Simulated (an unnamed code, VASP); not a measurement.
**Na2YScC6N6 in VASP and in the unnamed code**

```
Na Y Sc C N
1.0
     0.00000    5.39600    5.39600
     5.39600    0.00000    5.39600
     5.39600    5.39600    0.00000
Na Y Sc C N
2 1 1 6 6
Cartesian
  2.6980 2.6980 2.6980
  8.0940 8.0940 8.0940
  0.0000 0.0000 0.0000
  5.3960 5.3960 5.3960
  2.1060 5.3960 5.3960
  5.3960 2.1060 5.3960
  5.3960 5.3960 2.1060
  8.6860 5.3960 5.3960
  5.3960 8.6860 5.3960
  5.3960 5.3960 8.6860
  3.2760 5.3960 5.3960
  5.3960 3.2760 5.3960
  5.3960 5.3960 3.2760
  7.5160 5.3960 5.3960
  5.3960 7.5160 5.3960
  5.3960 5.3960 7.5160
```

Alike in both runs: task single point; functional PBE; k mesh 4 × 4 × 4; occupations gaussian, width 0.1 eV; collinear spin.

|  | VASP | unnamed code |
| --- | --- | --- |
| version | VASP 6.6.1 | unnamed code |
| potentials or method | VASP PAW PBE potentials, release 64 (Na_pv, Y_sv, Sc_sv, C, N) | scalar-relativistic, plane waves, PAW |
| plane-wave cutoff (eV) | 520 | 420 |
| valence electrons in the cell | 90 | 94 |

|  | VASP | unnamed code | unnamed code less VASP |
| --- | --- | --- | --- |
| gap on the k mesh at the Fermi level (eV) | none | none | - |
| pressure (GPa) | 15.6 | 15.2 | -0.34 |
| rms of the force components (eV/Å) | 1.189 | 1.284 | +0.0952 |
| net moment per atom (μB) | 0.00 | 0.00 | 0.000 |

Atom by atom the forces differ by 0.200 eV/Å (rms over components). A gap of «none» marks a metal or a gap that the smearing closes. VASP's potentials hold 90 valence electrons a cell and the unnamed code's 94, so a difference there can come from the potentials and not from the codes. The unnamed code's warnings: seeded moment not kept.

Noted on VASP's run: the standard files for N, O and F lose accuracy on very short bonds.

Cost of the runs:

- unnamed code: 27 s of wall time on 1 thread of an Intel Xeon Platinum 8488C (Sapphire Rapids), started by `dft run input.yaml --threads 1 --pin off --max-ram 2560MiB --backend cpu --events-out ev --progress --plain --runs-dir out`.

Each run was timed once on a host shared with other jobs, which can slow it. A time includes anything else that the run computed. The unnamed code was a development build. These times show the scale of the cost.
